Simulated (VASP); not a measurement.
Input of a VASP 6.6.1 run:

Contents of INCAR:

```
ALGO = Normal
DIPOL = 0.5 0.5 0.501
EDIFF = 1E-6
ENCUT = 520
GGA = PS
IDIPOL = 3
ISIF = 2
ISMEAR = 0
LASPH = True
LCHARG = False
LDIPOL = True
LREAL = False
LWAVE = False
NBANDS = 69
NELM = 100
PREC = Accurate
SIGMA = 0.1
```

Contents of KPOINTS:

```
k-points
0
Gamma
  6 12 1
```

The input POSCAR:

```
MoP
1.0
    6.4124693599      0.0000000000      0.0000000000
   -1.6031173400      2.7766806833      0.0000000000
    0.0000000000      0.0000000000     22.9353377418
P Mo
6 6
Direct
    0.1666666667      0.6666666667      0.3270063029
    0.6666666667      0.6666666667      0.3270063029
    0.1666682945      0.6666682945      0.4673275196
    0.6666682945      0.6666682945      0.4673275196
    0.1666716934      0.6666716934      0.6082273049
    0.6666716934      0.6666716934      0.6082273049
    0.0000000000      0.0000000000      0.3962037817
    0.5000000000      0.0000000000      0.3962037817
    0.0000030627      0.0000030627      0.5356926454
    0.5000030627      0.0000030627      0.5356926454
    0.0000050814      0.0000050814      0.6691079458
    0.5000050814      0.0000050814      0.6691079458
```

Potentials or basis: VASP PAW PBE potentials, release 64 (P, Mo_sv).

Command:

```sh
$ cat potpaw_PBE.64/P/POTCAR potpaw_PBE.64/Mo_sv/POTCAR > POTCAR
$ mpirun -np 1 vasp_std > vasp.out
```

Predict the band gap on the k mesh.

zero (bands 57 and 58 overlap by 1.08 eV).

What does it give for the largest force?

0.087 eV/Å.

Forces on the atoms (eV/Å):
```
P    0.000  0.000 -0.087
P    0.000  0.000 -0.087
P    0.000  0.000  0.013
P    0.000  0.000  0.013
P    0.000  0.000 -0.016
P    0.000  0.000 -0.016
Mo   0.000  0.000  0.042
Mo   0.000  0.000  0.042
Mo   0.000  0.000  0.016
Mo   0.000  0.000  0.016
Mo   0.000  0.000  0.032
Mo   0.000  0.000  0.032
```

Caveat: the PAW data sets were made with another functional, which shifts forces and pressure a little.

Run time: the PBEsol single point behind this (12 atoms in its input) took 24 min on one MPI rank of Intel Xeon Platinum 8488C (Sapphire Rapids). The host was shared with other jobs, which can slow a run.
